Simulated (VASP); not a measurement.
Set up this calculation in VASP 6.6.1, as the native input.

```
Task                   : single point
Functional             : PBEsol
Potentials or basis    : VASP PAW PBE potentials, release 64 (Li_sv, Cu, O, N, H)
Cutoff                 : 650 eV
k mesh                 : 1 × 1 × 1
Occupations            : gaussian, width 0.02 eV
Spin                   : no spin polarisation
Dipole correction      : no
Further INCAR settings : ALGO = Normal; EDIFF = 1e-06; NBANDS = 102; NELMDL = -8
```

The structure of Li6Cu6H3NO12 lies in POSCAR:

```
Li6Cu6H3NO12
1.0
    6.2691720000      0.0000000000      0.0000000000
   -2.3809340000      4.9711710000      0.0000000000
    0.0000000000      0.0000000000     17.1046860000
Li Cu O N H
6 6 12 1 3
Direct
    0.0000000382      0.5000001006      0.0584635111
    0.5000000000      0.0000000000      0.0584635111
    0.7837023404      0.3871156313      0.1974874605
    0.2774058596      0.8832214784      0.1955453026
    0.4928894417      0.2296891417      0.3243314142
    0.0279352038      0.7892233037      0.3183994725
    0.0000000000      0.0000000000      0.0584635111
    0.5000000382      0.5000001006      0.0584635111
    0.7723186863      0.8830004037      0.1941176821
    0.2690316870      0.3856330832      0.1947207917
    0.5681007299      0.7708089301      0.3401634499
    0.0529721426      0.2845876756      0.3390471477
    0.8280768508      0.1293846058      0.1173248080
    0.9443721555      0.7588187974      0.1381897920
    0.3280768126      0.6293845052      0.1173248080
    0.4443721937      0.2588188980      0.1381897920
    0.6093563082      0.0089773617      0.2602680342
    0.7111584224      0.6308799275      0.2736827206
    0.1063830652      0.5254751848      0.2579408356
    0.2047020122      0.1316882883      0.2705386699
    0.4286702089      0.9304236366      0.4032469231
    0.5232108457      0.4926658125      0.4089059571
    0.9571261165      0.5011227737      0.4185951733
    0.9871645726      0.0206925089      0.4125268947
    0.7953439594      0.4252344166      0.4608308507
    0.5479902368      0.0314133229      0.4427570901
    1.1377987361      1.0276395642      0.4312029464
    0.4555696301      0.5274041066      0.4565528417
```

These files were run (other wordings do the same):

INCAR

```
PREC     = Accurate       # precision mode
ENCUT    = 650            # plane-wave cutoff, eV
EDIFF    = 1E-6           # SCF threshold, eV
ISMEAR   = 0              # smearing method
SIGMA    = 0.02           # smearing width, eV
LREAL    = False          # projectors in reciprocal space
LASPH    = True           # aspherical terms in the spheres
NELM     = 120            # most SCF steps
ALGO     = Normal         # electronic algorithm
ISIF     = 2              # what is computed and relaxed
LWAVE    = False          # write WAVECAR
LCHARG   = False          # write CHGCAR
GGA      = PS             # functional
NBANDS   = 102            # bands
GGA_COMPAT= False        
NELMDL   = -8
```

KPOINTS

```
regular mesh
0
Gamma
  1 1 1
```

Potentials or basis: VASP PAW PBE potentials, release 64 (Li_sv, Cu, O, N, H).

Run with:

```console
$ cat potpaw_PBE.64/Li_sv/POTCAR potpaw_PBE.64/Cu/POTCAR potpaw_PBE.64/O/POTCAR potpaw_PBE.64/N/POTCAR potpaw_PBE.64/H/POTCAR > POTCAR
$ mpirun -np 1 vasp_gam > vasp.out
```

Results of the run:

The largest force is 2.817 eV/Å.

Caveat: the k points lie up to 1.26 Å⁻¹ apart, too coarse for converged energies, forces and pressures; the standard files for N, O and F lose accuracy on very short bonds; there is no dipole correction, which matters where the two faces differ; the PAW data sets were made with another functional, which shifts forces and pressure a little.

It took 3.7 min on 1 thread of Intel Xeon 8481C (shared host), peak memory 0.76 GiB.
